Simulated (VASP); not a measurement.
**I: single point with LDA**

Crystal: I.

```
CELL_PARAMETERS angstrom
0.00000 4.94684 8.17609
4.58433 0.00000 8.17609
4.58433 4.94684 0.00000
ATOMIC_POSITIONS crystal
I 0.00744 0.99529 0.99429
I 0.99655 0.00791 0.49140
I 0.00634 0.49845 0.99645
I 0.99960 0.50367 0.50454
I 0.50691 0.98508 0.00534
I 0.50235 0.99499 0.50294
I 0.49519 0.50328 0.99955
I 0.49473 0.50387 0.50442
```

```yaml
Program: VASP 6.6.1
Task: single point
Functional: LDA
Potentials_or_basis: VASP PAW LDA potentials, release 64 (I)
Cutoff: 400 eV
k_mesh: 1 × 1 × 1
Occupations: methfessel-paxton, width 0.05 eV
Spin: no spin polarisation
Dipole_correction: no
Further_INCAR_settings: ALGO = Normal; EDIFF = 1e-06; NBANDS = 38
```

```
Pressure      : 1.0 GPa
Largest force : 0.247 eV/Å
```

Forces on the atoms (eV/Å):
```
I    0.144  0.137  0.046
I    0.043 -0.105  0.082
I    0.008 -0.075  0.118
I   -0.116  0.097  0.106
I    0.169  0.049 -0.173
I   -0.066 -0.036 -0.066
I    0.000 -0.197 -0.060
I   -0.181  0.131 -0.053
```

Stress tensor (GPa, compression positive):
```
 3.95  0.01  0.00
 0.01 -1.85  0.00
 0.00  0.00  0.78
```

Levels at points of the mesh, in eV from the Fermi level:
```
           k point  band 25  band 26  band 27  band 28  band 29  band 30  band 31  band 32
(0.00, 0.00, 0.00)    -0.47    -0.30    -0.19    -0.04     0.44     0.45     0.45     0.45
```

It took 14 s on 1 thread of AMD EPYC 7R13 Processor (Zen 3), on a shared host, peak memory 0.28 GiB.

Caveat: the k points lie up to 1.01 Å⁻¹ apart, too coarse for converged energies, forces and pressures; spin-orbit coupling is left out, which moves the levels of the heavy elements.
